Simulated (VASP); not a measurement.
Write the native input for VASP 6.6.1 that does the following.

* Task: single point
* Functional: PBE
* Potentials or basis: VASP PAW PBE potentials, release 64 (Cm, As)
* Cutoff: 500 eV
* k mesh: 6 × 6 × 6
* Occupations: gaussian, width 0.05 eV
* Spin: collinear spin
* Starting moments: [7.47, -0.13] μB
* Hubbard terms: Cm f U = 2.0 eV
* Dipole correction: no
* Further INCAR settings: ALGO = Normal; EDIFF = 1e-06; NBANDS = 22

The structure of CmAs lies in POSCAR:

```
CmAs
1.0
    0.0000000000      2.9735916035      2.9735916035
    2.9735916035      0.0000000000      2.9735916035
    2.9735916035      2.9735916035      0.0000000000
Cm As
1 1
Direct
    0.5000000000      0.5000000000      0.5000000000
    0.0000000000      0.0000000000      0.0000000000
```

One way to write it, as run:

INCAR

```
ALGO = Normal
EDIFF = 1E-6
ENCUT = 500
GGA = PE
GGA_COMPAT = False
ISIF = 2
ISMEAR = 0
ISPIN = 2
LASPH = True
LCHARG = True
LDAU = True
LDAUJ = 0 0
LDAUL = 3 -1
LDAUPRINT = 1
LDAUTYPE = 2
LDAUU = 2 0
LELF = True
LMAXMIX = 6
LORBIT = 11
LREAL = False
LVHAR = True
LWAVE = False
MAGMOM = 7.47 -0.13
NBANDS = 22
NELM = 200
PREC = Accurate
SIGMA = 0.05
```

KPOINTS

```
k-points
0
Gamma
  6 6 6
```

Potentials or basis: VASP PAW PBE potentials, release 64 (Cm, As).

The run is started by

```sh
$ cat potpaw_PBE.64/Cm/POTCAR potpaw_PBE.64/As/POTCAR > POTCAR
$ mpirun -np 1 vasp_std > vasp.out
```

Results of the run:

* Pressure: 0.0 GPa
* Band gap on the k mesh: zero (filled and empty bands overlap)
* Net moment: 6.98 μB per cell
* Site moments: Cm +6.83; As -0.11 μB
* Valence electrons inside the program's atomic spheres: Cm 16.11; As 2.86

Caveat: the magnetic or orbital state may not be the lowest; spin-orbit coupling is left out, which moves the levels of the heavy elements; the U is typed as a test and isn't derived for this compound.

Wall time 2.7 min on 1 thread of Intel Xeon 8259CL, with other jobs on the host, peak memory 0.23 GiB.
